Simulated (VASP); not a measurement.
# Nb in VASP: a series of runs, part 2 of 2

VASP 6.6.1. The steps go on from the part before.

**5. Single point, PBE**

INCAR reads:

```
  ALGO = Fast
  EDIFF = 1E-6
  ENCUT = 520
  GGA = PE
  ISIF = 2
  ISMEAR = 0
  LASPH = T
  LCHARG = T
  LELF = T
  LREAL = F
  LVHAR = T
  LWAVE = F
  NBANDS = 40
  NELM = 100
  PREC = Accurate
  SIGMA = 0.1
```

KPOINTS reads:

```
k-points
0
Gamma
  4 4 4
```

POSCAR reads:

```
Nb
1.0
    5.5431067009     -0.3611367037     -0.8306362053
   -1.6783272402      4.3016364839     -0.2666406511
    0.6159885615     -1.9738255946      4.0418245662
Nb
5
Direct
    0.7525323540      0.2175689608      0.9350323405
    0.3522647848      0.6177508520      0.1353528655
    0.1524487911      0.8175257744      0.7351892572
    0.5525911294      0.4176747773      0.5356112802
    0.9527148410      1.0176922656      0.3354695737
```

Potentials or basis: VASP PAW PBE potentials, release 64 (Nb_sv).

On the command line:

```bash
$ cat potpaw_PBE.64/Nb_sv/POTCAR > POTCAR
$ mpirun -np 1 vasp_std > vasp.out
```

OUTCAR:

```text
EDIFF = 1E-6
   ENCUT = 520
   GGA = PE
   ISIF = 2
   ISMEAR = 0
   LASPH = T
   LREAL = F
   NELM = 100
   PREC = Accurate

 ion  position               nearest neighbor table
   1  0.753  0.218  0.935-   5 2.77   4 2.77   4 2.84   5 2.85   4 2.86   5 2.86   2 3.00   3 3.00

   2  0.352  0.618  0.135-   3 2.77   4 2.77   3 2.84   4 2.85   4 2.86   3 2.86   1 3.00   5 3.00

   3  0.152  0.818  0.735-   2 2.77   5 2.77   5 2.84   2 2.84   5 2.86   2 2.86   4 3.00   1 3.00

   4  0.553  0.418  0.536-   2 2.77   1 2.77   1 2.84   2 2.85   2 2.86   1 2.86   3 3.00   5 3.00

   5  0.953  0.018  0.335-   1 2.77   3 2.77   3 2.84   1 2.85   3 2.86   1 2.86   4 3.00   2 3.00

  LATTYP: Found a triclinic cell.
 ALAT       =     4.5400192962
 B/A-ratio  =     1.6140697680
 C/A-ratio  =     1.0045382040
 COS(alpha) =     0.0043217122
 COS(beta)  =     0.4834289934
 COS(gamma) =     0.6426974462

  Lattice vectors:

 A1 = (   0.6159885615,  -1.9738255946,   4.0418245662)
 A2 = (   6.1590952624,  -2.3349622983,   3.2111883609)
 A3 = (  -1.0623386787,   2.3278108893,   3.7751839151)

Analysis of symmetry for initial positions (statically):
=====================================================================
 Subroutine PRICEL returns:
 Original cell was already a primitive cell.

 Routine SETGRP: Setting up the symmetry group for a
 triclinic supercell.

 Subroutine GETGRP returns: Found  1 space group operations
 (whereof  1 operations were pure point group operations)
 out of a pool of  2 trial point group operations.

The static configuration has the point symmetry C_1 .

Analysis of symmetry for dynamics (positions and initial velocities):
=====================================================================
 Subroutine PRICEL returns:
 Original cell was already a primitive cell.

 Routine SETGRP: Setting up the symmetry group for a
 triclinic supercell.

 Subroutine GETGRP returns: Found  1 space group operations
 (whereof  1 operations were pure point group operations)
 out of a pool of  2 trial point group operations.

The dynamic configuration has the point symmetry C_1 .

 Subroutine INISYM returns: Found  1 space group operations
 (whereof  1 operations are pure point group operations),
 and found     1 'primitive' translations

----------------------------------------------------------------------------------------

                                     Primitive cell

  volume of cell :      90.5165

  direct lattice vectors                    reciprocal lattice vectors
     5.543106701 -0.361136704 -0.830636205     0.186266099  0.073127614  0.007324259
    -1.678327240  4.301636484 -0.266640651     0.034238860  0.253168470  0.118416733
     0.615988562 -1.973825595  4.041824566     0.040538335  0.031730088  0.256730220

  length of vectors
     5.616618923  4.625143890  4.540019296     0.200240736  0.281583196  0.261840717

  position of ions in fractional coordinates (direct lattice)
     0.752532354  0.217568961  0.935032341
     0.352264785  0.617750852  0.135352866
     0.152448791  0.817525774  0.735189257
     0.552591129  0.417674777  0.535611280
[... 33 lines left out ...]

 Found     36 irreducible k-points:

 Following reciprocal coordinates:
            Coordinates               Weight
  0.000000  0.000000  0.000000      1.000000
  0.250000  0.000000 -0.000000      2.000000
  0.500000  0.000000 -0.000000      1.000000
  0.000000  0.250000  0.000000      2.000000
  0.250000  0.250000  0.000000      2.000000
  0.500000  0.250000  0.000000      2.000000
[... 16 lines left out ...]
  0.000000 -0.250000  0.250000      2.000000
  0.250000 -0.250000  0.250000      2.000000
 [... further k-points ...]
   k-points           NKPTS =     36   k-points in BZ     NKDIM =     36   number of bands    NBANDS=     40
   number of dos      NEDOS =    301   number of ions     NIONS =      5
   total plane-waves  NPLWV =  54432
   dimension x,y,z NGX =    42 NGY =   36 NGZ =   36
   dimension x,y,z NGXF=    84 NGYF=   72 NGZF=   72
   ions per type =               5
   NGX,Y,Z   is equivalent  to a cutoff of  12.43, 12.94, 13.18 a.u.
   NGXF,Y,Z  is equivalent  to a cutoff of  24.86, 25.88, 26.36 a.u.
 SYSTEM =  unknown system
   PREC   = accura    normal or accurate (medium, high low for compatibility)
   ISTART =      0    job   : 0-new  1-cont  2-samecut
   ICHARG =      2    charge: 1-file 2-atom 10-const
   ISPIN  =      1    spin polarized calculation?
   LNONCOLLINEAR =      F non collinear calculations
   LSORBIT =      F    spin-orbit coupling
   LASPH  =      T    aspherical Exc in radial PAW
   ENCUT  =  520.0 eV  38.22 Ry    6.18 a.u.  10.44  8.60  8.44*2*pi/ulx,y,z
   NELM   =    100;   NELMIN=  2; NELMDL= -5     # of ELM steps
   EDIFF  = 0.1E-05   stopping-criterion for ELM
   LREAL  =      F    real-space projection
   EDIFFG = 0.1E-04   stopping-criterion for IOM
   NSW    =      0    number of steps for IOM
   IBRION =     -1    ionic relax: 0-MD 1-quasi-New 2-CG
   NFREE  =      0    steps in history (QN), initial steepest desc. (CG)
   ISIF   =      2    stress and relaxation
   ISYM   =      2    0-nonsym 1-usesym 2-fastsym
   POTIM  = 0.5000    time-step for ionic-motion
   TEBEG  =    0.0;   TEEND  =   0.0 temperature during run
   PSTRESS=    0.0 pullay stress
   NELECT =      65.0000    total number of electrons
   NUPDOWN=      -1.0000    fix difference up-down
   EMIN   =  10.00;   EMAX   =-10.00  energy-range for DOS
   EFERMI =   0.00;   METHOD = LEGACY
   ISMEAR =     0;   SIGMA  =   0.10  broadening in eV -4-tet -1-fermi 0-gaus
   EFERMI_NEDOS =   21; number of points for ismear=-14 and -15
   IALGO  =     68    algorithm
   IMIX   =      4    mixing-type and parameters
     AMIX     =   0.40;   BMIX     =  1.00
     AMIX_MAG =   1.60;   BMIX_MAG =  1.00
  volume/ion in A,a.u.               =      18.10       122.17
  Fermi-wavevector in a.u.,A,eV,Ry     =   1.466009  2.770356 29.241407  2.149183
  Thomas-Fermi vector in A             =   2.581798
   LORBIT       =      0    0 simple, 1 ext, 2 COOP (PROOUT), +10 PAW based schemes
   GGA     = PE    functional components
   LHFCALC =     F    Hartree Fock is set to
   AEXX    =    0.0000 exact exchange contribution
   IVDW    =     0    specifies the selected vdW correction
   LEPSILON=     F    determine dielectric tensor
   LRPA    =     F    only Hartree local field effects (RPA)
 non-spin polarized calculation
 RMM-DIIS sequential band-by-band and
 Gauss-broadening in eV      SIGMA  =   0.10
  energy-cutoff  :      520.00
  volume of cell :       90.52
 maximum number of plane-waves:      2463
 NGX is ok and might be reduce to    42

 number of electron      65.0000000 magnetization

 Free energy of the ion-electron system (eV)
  ---------------------------------------------------
  ext. energy  EPLUGINS =         0.00000000
  ---------------------------------------------------
  free energy    TOTEN  =       -51.13186675 eV

  energy without entropy =      -51.10301935  energy(sigma->0) =      -51.11744305

 E-fermi :  11.1508     XC(G=0): -12.4661

 val. band max:       11.1384498427   @ k =   0.5000   0.2500   0.0000
 cond. band min:      11.1507809723   @ k =  -0.2500  -0.0000   0.2500
 fundamental gap:      0.0123311295
 Fermi energy:        11.1507580706

 k-point     1 :       0.0000    0.0000    0.0000
  band No.  band energies     occupation
      1     -43.2510      2.00000
      2     -43.0214      2.00000
      3     -43.0209      2.00000
      4     -42.8819      2.00000
      5     -42.8812      2.00000
      6     -19.6145      2.00000
[... 1021 lines left out ...]
     39      14.0668      0.00000
     40      14.2575      0.00000

 [... further k-points ...]

------------------------ aborting loop because EDIFF is reached ----------------------------------------

  FORCE on cell =-STRESS in cart. coord.  units (eV):
  Direction    XX          YY          ZZ          XY          YZ          ZX
  --------------------------------------------------------------------------------------
  -------------------------------------------------------------------------------------
  Total       -0.2534940     -0.3173577     -0.1564682     -0.0075784     -0.0993079     -0.1484409
  in kB       -4.4869419     -5.6173533     -2.7695484     -0.1341400     -1.7577876     -2.6274620
  external PRESSURE =      -4.2912812 kB  Pullay stress =       0.0000000 kB

 VOLUME and BASIS-vectors are now :
 -----------------------------------------------------------------------------
  energy-cutoff  :      520.00
  volume of cell :       90.52
      direct lattice vectors                 reciprocal lattice vectors
     5.543106701 -0.361136704 -0.830636205     0.186266099  0.073127614  0.007324259
    -1.678327240  4.301636484 -0.266640651     0.034238860  0.253168470  0.118416733
     0.615988562 -1.973825595  4.041824566     0.040538335  0.031730088  0.256730220

 POSITION                                       TOTAL-FORCE (eV/Angst)
 -----------------------------------------------------------------------------------
      4.38218     -1.18146      3.09614        -0.002179     -0.004849      0.012379
      0.99923      2.26296      0.08975         0.015555     -0.004163      0.000346
     -0.07417      2.01051      2.62689         0.002368      0.002470      0.006208
      2.69201      0.53992      1.59448        -0.005041      0.005560     -0.010251
      5.45795     -0.93011      0.55983        -0.010704      0.000982     -0.008682
 -----------------------------------------------------------------------------------
    total drift:                                0.000029     -0.000209     -0.000099

  FREE ENERGIE OF THE ION-ELECTRON SYSTEM (eV)
  ---------------------------------------------------
  free  energy   TOTEN  =       -51.1318667534 eV

  energy  without entropy=      -51.1030193483  energy(sigma->0) =      -51.11744305
```

Wall time 3.9 min (1 thread of Intel Xeon Platinum 8488C (Sapphire Rapids), shared host); peak memory 0.27 GiB.

Results:

```yaml
Free_energy: -51.1319 eV
Pressure: -0.4 GPa
Largest_force: 0.016 eV/Å
Band_gap_on_the_k_mesh: zero (an odd number of electrons rules out a gap without spin polarisation)
```

Forces in eV/Å, atoms in the order of the input:
```
Nb  -0.002 -0.005  0.012
Nb   0.016 -0.004  0.000
Nb   0.002  0.002  0.006
Nb  -0.005  0.006 -0.010
Nb  -0.011  0.001 -0.009
```

Stress tensor (GPa, compression positive):
```
-0.45 -0.01 -0.26
-0.01 -0.56 -0.18
-0.26 -0.18 -0.28
```

Caveat: the k points lie up to 0.41 Å⁻¹ apart, too coarse for converged energies and pressures of a metal.

**6. Relaxation of cell and atoms, PBE**

INCAR reads:

```
PREC = Accurate
ENCUT = 600
EDIFF = 1E-7
ISMEAR = 0
SIGMA = 0.1
LREAL = False
LASPH = True
NELM = 60
ALGO = Normal
ISIF = 3
LWAVE = False
LCHARG = False
GGA = PE
IBRION = 2
NSW = 100
EDIFFG = -0.01
```

KPOINTS reads:

```
Automatic mesh
0
Gamma
  24 24 24
```

POSCAR reads:

```
Nb
1.0
   -1.6564922842      1.6564922842      1.6564922842
    1.6564922842     -1.6564922842      1.6564922842
    1.6564922842      1.6564922842     -1.6564922842
Nb
1
Direct
    0.0000000000      0.0000000000      0.0000000000
```

Potentials or basis: VASP PAW PBE potentials, release 64 (Nb_sv).

On the command line:

```bash
$ cat potpaw_PBE.64/Nb_sv/POTCAR > POTCAR
$ mpirun -np 1 vasp_std > vasp.out
```

Wall time 78 s (1 thread of Intel Xeon Platinum 8488C (Sapphire Rapids), shared host); peak memory 0.23 GiB.

It converged, with:

| Item | Value |
| --- | --- |
| Free energy | -10.2200 eV |
| Relaxed volume | 18.10 Å³/atom |
| Relaxed cell | a = 2.865 Å, b = 2.865 Å, c = 2.865 Å, α = 109.47°, β = 109.47°, γ = 109.47° |
| Space group after relaxing (to 0.1 Å) | Im-3m (No. 229) |
| Energy gained by relaxing | 0.2 meV/atom |
| Ionic steps | 3 |
| Pressure after relaxing | 0.0 GPa |
| Band gap on the k mesh | zero (an odd number of electrons rules out a gap without spin polarisation) |

Step by step:
| step | energy change (eV) | largest force (eV/Å) | pressure (GPa) | volume (Å³) |
| --- | --- | --- | --- | --- |
| 1 | 0.0000 | 0.0000 | -0.77 | 18.18 |
| 2 | 0.0004 | 0.0000 | 1.40 | 17.95 |
| 3 | -0.0002 | 0.0000 | 0.00 | 18.10 |

Final structure:
```cif
data_structure
_symmetry_space_group_name_H-M 'P 1'
_symmetry_Int_Tables_number 1
_cell_length_a 2.8647
_cell_length_b 2.8647
_cell_length_c 2.8647
_cell_angle_alpha 109.471
_cell_angle_beta 109.471
_cell_angle_gamma 109.471
_cell_volume 18.10
loop_
_atom_site_label
_atom_site_type_symbol
_atom_site_fract_x
_atom_site_fract_y
_atom_site_fract_z
_atom_site_occupancy
Nb1 Nb 0.00000 0.00000 0.00000 1
```

Levels at points of the mesh, in eV from the Fermi level:
| k point | band 4 | band 5 | band 6 | band 7 | band 8 | band 9 |
| --- | --- | --- | --- | --- | --- | --- |
| (0.00, 0.00, 0.00) | -29.68 | -5.94 | 0.37 | 0.37 | 0.37 | 3.26 |
| (0.50, 0.00, 0.00) | -29.70 | -3.71 | -1.65 | 2.26 | 3.29 | 3.97 |
| (0.50, 0.50, 0.50) | -30.60 | -3.70 | -3.70 | 5.57 | 5.57 | 5.57 |

**7. Overview**

```tsv
task	cell	k mesh	cutoff (eV)	gap on the mesh (eV)	pressure (GPa)	relaxed volume (Å³/atom)
single point	a = 2.868, b = 2.868, c = 2.871 Å, angles 109.5, 109.5, 109.4°, 1 atom, atomic positions A	8 × 8 × 8	520	none	-0.3	-
single point	a = 2.866 Å, angles 109.5°, 1 atom, atomic positions A	24 × 24 × 24	520	none	-0.3	-
relaxation of cell and atoms	relaxed from a = 2.852, b = 2.852, c = 2.768 Å, angles 108.1, 108.1, 108.3°, 1 atom, atomic positions A	8 × 8 × 8	600	none	0.1	18.14
single point	a = 5.617, b = 4.625, c = 4.540 Å, angles 120.3, 88.3, 114.2°, 5 atoms, atomic positions B	4 × 4 × 4	520	none	-0.4	-
relaxation of cell and atoms	relaxed from a = 2.869 Å, angles 109.5°, 1 atom, atomic positions A	24 × 24 × 24	600	none	0.0	18.10
```

Alike in all rows: level PBE; potentials or basis VASP PAW PBE potentials, release 64 (Nb_sv); no spin polarisation; smearing gaussian 0.1 eV.

Caveats: some runs use coarse meshes.

Total energies depend on the potentials used, so only differences within one code and one set of settings carry meaning.

The gap in the log of VASP goes by the Fermi energy; the results here count the filled bands.